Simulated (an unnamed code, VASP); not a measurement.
MoS2: VASP beside the unnamed code

```
Mo S
1.0
     1.61320    0.93138    6.22183
    -1.61320    0.93138    6.22183
     0.00000   -1.86276    6.22183
Mo S
1 2
Direct
  0.00000 0.00000 0.00000
  0.75000 0.75000 0.75000
  0.25000 0.25000 0.25000
```

Alike in both runs: task single point; functional PBEsol; k mesh 11 × 11 × 11; occupations fermi-dirac, width 0.15 eV; no spin polarisation.

|  | VASP | unnamed code |
| --- | --- | --- |
| version | VASP 6.6.1 | unnamed code |
| potentials or method | VASP PAW PBE potentials, release 64 (Mo_sv, S), cutoff 520 eV | plane waves, PAW |
| valence electrons in the cell | 26 | 26 |

|  | VASP | unnamed code | unnamed code less VASP |
| --- | --- | --- | --- |
| pressure (GPa) | -4.2 | -4.2 | -0.01 |
| traceless stress, the component that is largest in VASP (GPa) | 2.35 | 2.33 | -0.019 |

VASP's potentials were made for PBE, not for PBEsol.

How long it took:

- unnamed code: 6.6 s of wall time on 1 thread of an Arm Neoverse V1.

Each run was timed once on a shared host, so it is rough. A time includes anything else that the run computed. The unnamed code was a development build.
